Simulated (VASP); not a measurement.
# HfSi (Pnma) in VASP: notebook

The runs below take HfSi through single point, with PBEsol.

Program: VASP 6.6.1. These are calculated values, not measurements. Logs are shortened: lines on timing, memory, paths and dates and some standing lists are left out, and cuts for length are marked.

## (1) The cell of the first run

It takes space group Pnma (No. 62, orthorhombic). The conventional cell has a = 6.822 Å, b = 3.760 Å, c = 5.202 Å, α = 90.00°, β = 90.00°, γ = 90.00°. Within 3.5 Å of Hf (site symmetry m) lie 7 Si at 2.69 to 2.86 Å and 6 Hf at 3.32 to 3.37 Å. Si (site symmetry m) has 2 Si at 2.45 Å and 7 Hf at 2.69 to 2.86 Å within 3.2 Å.

## (2) Single point, PBEsol

INCAR

```
SYSTEM = HfSi
PREC = Accurate
ENCUT = 520
EDIFF = 1E-6
ISMEAR = 0
SIGMA = 0.1
LREAL = .FALSE.
LASPH = .TRUE.
NELM = 60
ALGO = Normal
ISIF = 2
LWAVE = .FALSE.
LCHARG = .FALSE.
GGA = PS
NBANDS = 38
```

KPOINTS

```
Automatic mesh
0
G
  6 10 8
  0 0 0
```

POSCAR

```
HfSi
1.0
    6.8215622649      0.0000000000      0.0000000000
    0.0000000000      3.7595424718      0.0000000000
    0.0000000000      0.0000000000      5.2018524958
Hf Si
4 4
Direct
    0.6755823858      0.2500000000      0.3735306621
    0.3244176142      0.7500000000      0.6264693379
    0.8244176142      0.7500000000      0.8735306621
    0.1755823858      0.2500000000      0.1264693379
    0.5430517130      0.2500000000      0.8598396415
    0.4569482870      0.7500000000      0.1401603585
    0.9569482870      0.7500000000      0.3598396415
    0.0430517130      0.2500000000      0.6401603585
```

Potentials or basis: VASP PAW PBE potentials, release 64 (Hf_pv, Si).

Started as:

```sh
cat potpaw_PBE.64/Hf_pv/POTCAR potpaw_PBE.64/Si/POTCAR > POTCAR
mpirun -np 1 vasp_std > vasp.out
```

OUTCAR:

```text
SYSTEM = HfSi
   PREC = Accurate
   ENCUT = 520
   EDIFF = 1E-6
   ISMEAR = 0
   LREAL = .FALSE.
   LASPH = .TRUE.
   NELM = 60
   ISIF = 2
   GGA = PS

 ion  position               nearest neighbor table
   1  0.676  0.250  0.374-   5 2.69   7 2.69   7 2.69   6 2.69   6 2.69   5 2.82   8 2.86   2 3.32
                             2 3.32   3 3.37   3 3.37   3 3.37   3 3.37   4 3.64   4 3.64
   2  0.324  0.750  0.626-   6 2.69   8 2.69   8 2.69   5 2.69   5 2.69   6 2.82   7 2.86   1 3.32
                             1 3.32   4 3.37   4 3.37   4 3.37   4 3.37   3 3.64   3 3.64
   3  0.824  0.750  0.874-   7 2.69   5 2.69   5 2.69   8 2.69   8 2.69   7 2.82   6 2.86   4 3.32
                             4 3.32   1 3.37   1 3.37   1 3.37   1 3.37   2 3.64   2 3.64
   4  0.176  0.250  0.126-   8 2.69   6 2.69   6 2.69   7 2.69   7 2.69   8 2.82   5 2.86   3 3.32
                             3 3.32   2 3.37   2 3.37   2 3.37   2 3.37   1 3.64   1 3.64
   5  0.543  0.250  0.860-   6 2.45   6 2.45   1 2.69   3 2.69   3 2.69   2 2.69   2 2.69   1 2.82
                             4 2.86
   6  0.457  0.750  0.140-   5 2.45   5 2.45   2 2.69   4 2.69   4 2.69   1 2.69   1 2.69   2 2.82
                             3 2.86
   7  0.957  0.750  0.360-   8 2.45   8 2.45   3 2.69   1 2.69   1 2.69   4 2.69   4 2.69   3 2.82
                             2 2.86
   8  0.043  0.250  0.640-   7 2.45   7 2.45   4 2.69   2 2.69   2 2.69   3 2.69   3 2.69   4 2.82
                             1 2.86

  LATTYP: Found a simple orthorhombic cell.
 ALAT       =     3.7595424718
 B/A-ratio  =     1.3836397739
 C/A-ratio  =     1.8144660730

  Lattice vectors:

 A1 = (   0.0000000000,   3.7595424718,   0.0000000000)
 A2 = (   0.0000000000,   0.0000000000,   5.2018524958)
 A3 = (   6.8215622649,   0.0000000000,   0.0000000000)

Analysis of symmetry for initial positions (statically):
=====================================================================
 Subroutine PRICEL returns:
 Original cell was already a primitive cell.

 Routine SETGRP: Setting up the symmetry group for a
 simple orthorhombic supercell.

 Subroutine GETGRP returns: Found  8 space group operations
 (whereof  2 operations were pure point group operations)
 out of a pool of  8 trial point group operations.

The static configuration has the point symmetry S_2 .
 The point group associated with its full space group is D_2h.

Analysis of symmetry for dynamics (positions and initial velocities):
=====================================================================
 Subroutine PRICEL returns:
 Original cell was already a primitive cell.

 Routine SETGRP: Setting up the symmetry group for a
 simple orthorhombic supercell.

 Subroutine GETGRP returns: Found  8 space group operations
 (whereof  2 operations were pure point group operations)
 out of a pool of  8 trial point group operations.

The dynamic configuration has the point symmetry S_2 .
 The point group associated with its full space group is D_2h.

 Subroutine INISYM returns: Found  8 space group operations
 (whereof  2 operations are pure point group operations),
 and found     1 'primitive' translations

----------------------------------------------------------------------------------------

                                     Primitive cell

  volume of cell :     133.4065

  direct lattice vectors                    reciprocal lattice vectors
     6.821562265  0.000000000  0.000000000     0.146593986  0.000000000  0.000000000
     0.000000000  3.759542472  0.000000000     0.000000000  0.265989813  0.000000000
     0.000000000  0.000000000  5.201852496     0.000000000  0.000000000  0.192239207

  length of vectors
     6.821562265  3.759542472  5.201852496     0.146593986  0.265989813  0.192239207

  position of ions in fractional coordinates (direct lattice)
     0.675582386  0.250000000  0.373530662
     0.324417614  0.750000000  0.626469338
     0.824417614  0.750000000  0.873530662
     0.175582386  0.250000000  0.126469338
     0.543051713  0.250000000  0.859839642
     0.456948287  0.750000000  0.140160358
     0.956948287  0.750000000  0.359839642
     0.043051713  0.250000000  0.640160358

  ion indices of the primitive-cell ions
   primitive index   ion index
                 1           1
                 2           2
                 3           3
                 4           4
                 5           5
                 6           6
                 7           7
                 8           8

----------------------------------------------------------------------------------------

 KPOINTS: Automatic mesh

Automatic generation of k-mesh.
 Grid dimensions read from file:
 generate k-points for:    6   10    8

 Generating k-lattice:

  Cartesian coordinates                     Fractional coordinates (reciprocal lattice)
     0.024432331  0.000000000  0.000000000     0.166666667  0.000000000  0.000000000
     0.000000000  0.026598981  0.000000000     0.000000000  0.100000000  0.000000000
     0.000000000  0.000000000  0.024029901     0.000000000  0.000000000  0.125000000

  Length of vectors
     0.024432331  0.026598981  0.024029901

  Shift w.r.t. Gamma in fractional coordinates (k-lattice)
     0.000000000  0.000000000  0.000000000

 Subroutine IBZKPT returns following result:
 ===========================================

 Found    120 irreducible k-points:

 Following reciprocal coordinates:
            Coordinates               Weight
  0.000000  0.000000  0.000000      1.000000
  0.166667  0.000000  0.000000      2.000000
  0.333333  0.000000  0.000000      2.000000
  0.500000  0.000000  0.000000      1.000000
  0.000000  0.100000  0.000000      2.000000
  0.166667  0.100000  0.000000      4.000000
[... 16 lines left out ...]
  0.333333  0.500000  0.000000      2.000000
  0.500000  0.500000  0.000000      1.000000
 [... further k-points ...]
   k-points           NKPTS =    120   k-points in BZ     NKDIM =    120   number of bands    NBANDS=     38
   number of dos      NEDOS =    301   number of ions     NIONS =      8
   total plane-waves  NPLWV =  60480
   dimension x,y,z NGX =    54 NGY =   28 NGZ =   40
   dimension x,y,z NGXF=   108 NGYF=   56 NGZF=   80
   ions per type =               4   4
   NGX,Y,Z   is equivalent  to a cutoff of  13.16, 12.38, 12.78 a.u.
   NGXF,Y,Z  is equivalent  to a cutoff of  26.32, 24.76, 25.57 a.u.
 SYSTEM =  HfSi
   PREC   = accura    normal or accurate (medium, high low for compatibility)
   ISTART =      0    job   : 0-new  1-cont  2-samecut
   ICHARG =      2    charge: 1-file 2-atom 10-const
   ISPIN  =      1    spin polarized calculation?
   LNONCOLLINEAR =      F non collinear calculations
   LSORBIT =      F    spin-orbit coupling
   LASPH  =      T    aspherical Exc in radial PAW
   ENCUT  =  520.0 eV  38.22 Ry    6.18 a.u.  12.68  6.99  9.67*2*pi/ulx,y,z
   NELM   =     60;   NELMIN=  2; NELMDL= -5     # of ELM steps
   EDIFF  = 0.1E-05   stopping-criterion for ELM
   LREAL  =      F    real-space projection
   EDIFFG = 0.1E-04   stopping-criterion for IOM
   NSW    =      0    number of steps for IOM
   IBRION =     -1    ionic relax: 0-MD 1-quasi-New 2-CG
   NFREE  =      0    steps in history (QN), initial steepest desc. (CG)
   ISIF   =      2    stress and relaxation
   ISYM   =      2    0-nonsym 1-usesym 2-fastsym
   POTIM  = 0.5000    time-step for ionic-motion
   TEBEG  =    0.0;   TEEND  =   0.0 temperature during run
   PSTRESS=    0.0 pullay stress
   NELECT =      56.0000    total number of electrons
   NUPDOWN=      -1.0000    fix difference up-down
   EMIN   =  10.00;   EMAX   =-10.00  energy-range for DOS
   EFERMI =   0.00;   METHOD = LEGACY
   ISMEAR =     0;   SIGMA  =   0.10  broadening in eV -4-tet -1-fermi 0-gaus
   EFERMI_NEDOS =   21; number of points for ismear=-14 and -15
   IALGO  =     38    algorithm
   IMIX   =      4    mixing-type and parameters
     AMIX     =   0.40;   BMIX     =  1.00
     AMIX_MAG =   1.60;   BMIX_MAG =  1.00
  volume/ion in A,a.u.               =      16.68       112.53
  Fermi-wavevector in a.u.,A,eV,Ry     =   1.225778  2.316385 20.443190  1.502532
  Thomas-Fermi vector in A             =   2.360803
   LORBIT       =      0    0 simple, 1 ext, 2 COOP (PROOUT), +10 PAW based schemes
   GGA     = PS    functional components
   LHFCALC =     F    Hartree Fock is set to
   AEXX    =    0.0000 exact exchange contribution
   IVDW    =     0    specifies the selected vdW correction
   LEPSILON=     F    determine dielectric tensor
   LRPA    =     F    only Hartree local field effects (RPA)
 non-spin polarized calculation
 Gauss-broadening in eV      SIGMA  =   0.10
  energy-cutoff  :      520.00
  volume of cell :      133.41
 maximum number of plane-waves:      3636
 NGX is ok and might be reduce to    54

 number of electron      56.0000003 magnetization

 Free energy of the ion-electron system (eV)
  ---------------------------------------------------
  ext. energy  EPLUGINS =         0.00000000
  ---------------------------------------------------
  free energy    TOTEN  =       -72.21379016 eV

  energy without entropy =      -72.20540631  energy(sigma->0) =      -72.20959823

 E-fermi :   7.5758     XC(G=0): -11.7385

 val. band max:        7.5562820933   @ k =   0.0000   0.1000   0.3750
 cond. band min:       7.5852534080   @ k =   0.1667   0.2000   0.3750
 fundamental gap:      0.0289713147
 Fermi energy:         7.5757834270

 k-point     1 :       0.0000    0.0000    0.0000
  band No.  band energies     occupation
      1     -23.0248      2.00000
      2     -23.0242      2.00000
      3     -22.9835      2.00000
      4     -22.9083      2.00000
      5     -22.8992      2.00000
      6     -22.8767      2.00000
[... 30 lines left out ...]
     37      10.9134      0.00000
     38      11.3671      0.00000

 k-point     2 :       0.1667    0.0000    0.0000
  band No.  band energies     occupation
      1     -23.0271      2.00000
      2     -23.0214      2.00000
      3     -22.9870      2.00000
      4     -22.9043      2.00000
      5     -22.8840      2.00000
      6     -22.8802      2.00000
[... 30 lines left out ...]
     37      10.7839      0.00000
     38      10.9687      0.00000
[... 859 lines left out ...]
     37      11.3178      0.00000
     38      11.3522      0.00000

 k-point    24 :       0.5000    0.5000    0.0000
  band No.  band energies     occupation
      1     -22.9631      2.00000
      2     -22.9631      2.00000
      3     -22.9631      2.00000
      4     -22.9631      2.00000
      5     -22.8898      2.00000
      6     -22.8898      2.00000
[... 30 lines left out ...]
     37      11.4446      0.00000
     38      11.4446      0.00000

 [... further k-points ...]
[... 5 lines left out ...]
  --------------------------------------------------------------------------------------
  -------------------------------------------------------------------------------------
  Total        0.0826867      0.0777871      0.0453090      0.0000000     -0.0000000      0.0000000
  in kB        0.9930458      0.9342025      0.5441496      0.0000000     -0.0000000      0.0000000
  external PRESSURE =       0.8237993 kB  Pullay stress =       0.0000000 kB

 VOLUME and BASIS-vectors are now :
 -----------------------------------------------------------------------------
  energy-cutoff  :      520.00
  volume of cell :      133.41
      direct lattice vectors                 reciprocal lattice vectors
     6.821562265  0.000000000  0.000000000     0.146593986  0.000000000  0.000000000
     0.000000000  3.759542472  0.000000000     0.000000000  0.265989813  0.000000000
     0.000000000  0.000000000  5.201852496     0.000000000  0.000000000  0.192239207

 POSITION                                       TOTAL-FORCE (eV/Angst)
 -----------------------------------------------------------------------------------
      4.60853      0.93989      1.94305        -0.000877      0.000000      0.006649
      2.21303      2.81966      3.25880         0.000877      0.000000     -0.006649
      5.62382      2.81966      4.54398         0.000877     -0.000000      0.006649
      1.19775      0.93989      0.65787        -0.000877      0.000000     -0.006649
      3.70446      0.93989      4.47276        -0.004117      0.000000      0.006376
      3.11710      2.81966      0.72909         0.004117      0.000000     -0.006376
      6.52788      2.81966      1.87183         0.004117     -0.000000      0.006376
      0.29368      0.93989      3.33002        -0.004117      0.000000     -0.006376
 -----------------------------------------------------------------------------------
    total drift:                               -0.000000      0.000000     -0.000000

  FREE ENERGIE OF THE ION-ELECTRON SYSTEM (eV)
  ---------------------------------------------------
  free  energy   TOTEN  =       -72.2137901597 eV

  energy  without entropy=      -72.2054063096  energy(sigma->0) =      -72.20959823
```

Wall time 10 min (1 thread of Intel Xeon 8481C, shared host); peak memory 0.56 GiB.

What came out:

| Quantity | Value |
| --- | --- |
| Free energy | -72.2138 eV |
| Pressure | 0.1 GPa |
| Largest force | 0.008 eV/Å |
| Band gap on the k mesh | zero (bands 28 and 29 overlap by 0.40 eV) |

Forces on the atoms (eV/Å):
```
Hf  -0.001  0.000  0.007
Hf   0.001  0.000 -0.007
Hf   0.001  0.000  0.007
Hf  -0.001  0.000 -0.007
Si  -0.004  0.000  0.006
Si   0.004  0.000 -0.006
Si   0.004  0.000  0.006
Si  -0.004  0.000 -0.006
```

Levels at points of the mesh, in eV from the Fermi level:
```tsv
k point	band 26	band 27	band 28	band 29	band 30	band 31
(0.00, 0.00, 0.00)	-0.55	-0.33	-0.26	0.37	0.65	0.90
(0.50, 0.00, 0.00)	-0.93	-0.61	-0.61	0.07	0.07	1.09
(0.00, 0.50, 0.00)	-2.12	-1.71	-1.71	2.09	2.09	2.53
(0.50, 0.50, 0.00)	-2.03	-2.03	-2.03	2.89	2.89	2.89
(0.00, 0.00, 0.50)	-1.24	-0.22	-0.22	0.88	0.88	0.95
(0.50, 0.00, 0.50)	-1.27	-0.77	-0.77	0.54	0.54	1.29
(0.00, 0.50, 0.50)	-0.81	-0.58	-0.58	-0.06	-0.06	0.87
(0.50, 0.50, 0.50)	-1.72	-1.72	-1.72	1.95	1.95	1.95
```

Caveat: the PAW data sets were made with another functional, which shifts forces and pressure a little; spin-orbit coupling is left out, which moves the levels of the heavy elements.

(Part 1 of 2 ends here.)

The gap in the log of VASP goes by the Fermi energy; the results here count the filled bands.